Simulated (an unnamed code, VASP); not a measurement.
**MoSe in VASP and in the unnamed code**

The input POSCAR:

```
MoSe
1.0
    0.0000000000      2.8928795100      2.8928795100
    2.8928795100      0.0000000000      2.8928795100
    2.8928795100      2.8928795100      0.0000000000
Mo Se
1 1
Direct
    0.0000000000      0.0000000000      0.0000000000
    0.5000000000      0.5000000000      0.5000000000
```

INCAR.step1

```
SYSTEM = MoSe
PREC = Accurate ; ENCUT = 520
EDIFF = 1E-5 ; ISMEAR = -1
SIGMA = 0.05 ; LREAL = .False.
LASPH = .True. ; NELM = 80
ALGO = Normal ; ISIF = 2
LWAVE = .True. ; LCHARG = .False.
NBANDS = 17 ; GGA = PE
```

Contents of INCAR.step2:

```
SYSTEM = MoSe
PREC = Accurate ; ENCUT = 520
EDIFF = 1E-7 ; ISMEAR = -1
SIGMA = 0.05 ; LREAL = .False.
LASPH = .True. ; NELM = 80
ALGO = Normal ; ISIF = 2
LWAVE = .False. ; LCHARG = .False.
GGA = PE ; LHFCALC = .True.
AEXX = 0.25 ; PRECFOCK = Normal
NBANDS = 17 ; ISTART = 1
```

Contents of KPOINTS:

```
Automatic mesh
0
Gamma
  4 4 4
  0 0 0
```

File input:

```
crystal:
  lattice:
    - [0.0, 2.89287951, 2.89287951]
    - [2.89287951, 0.0, 2.89287951]
    - [2.89287951, 2.89287951, 0.0]
  atoms:
    - { symbol: Mo, position: [0.0, 0.0, 0.0] }
    - { symbol: Se, position: [0.5, 0.5, 0.5] }
hamiltonian:
  xc: pbe0
  pseudopotentials: { kind: paw }
kpoints:
  mp_grid: { grid: [4, 4, 4] }
scf:
  occupations: { method: fermi_dirac, width: 0.05 }
output:
  forces: true
  stress: true
  eigenvalues: true
```

Alike in both runs: task single point; functional PBE0; k mesh 4 × 4 × 4; occupations fermi-dirac, width 0.05 eV; no spin polarisation.

|  | VASP | unnamed code |
| --- | --- | --- |
| version | VASP 6.6.1 | unnamed code |
| potentials or method | VASP PAW PBE potentials, release 64 (Mo_sv, Se) | unnamed-code PAW |
| plane-wave cutoff (eV) | 520 | 420 |
| valence electrons in the cell | 20 | 30 |

VASP gave:

| Property | Result |
| --- | --- |
| gap on the k mesh at the Fermi level (eV) | none |
| pressure (GPa) | -24.7 |

Q: What did the unnamed code give for the same quantities?

A: gap on the k mesh at the Fermi level (eV): none; pressure (GPa): -24.5.

A gap of «none» marks a metal or a gap that the smearing closes. VASP's potentials hold 20 valence electrons a cell and the unnamed code's 30, so a difference there can come from the potentials and not from the codes.

The k mesh is coarse, so the values compare programs but aren't converged.

Run times:

- unnamed code: 11 s of wall time on 1 NVIDIA H100 GPU, with 2 threads of an AMD EPYC 7R13 (Zen 3).

Each time is that of a single run on a shared host, so it is rough. A time includes anything else that the run computed. The unnamed code was a development build. These times show the scale of the cost.
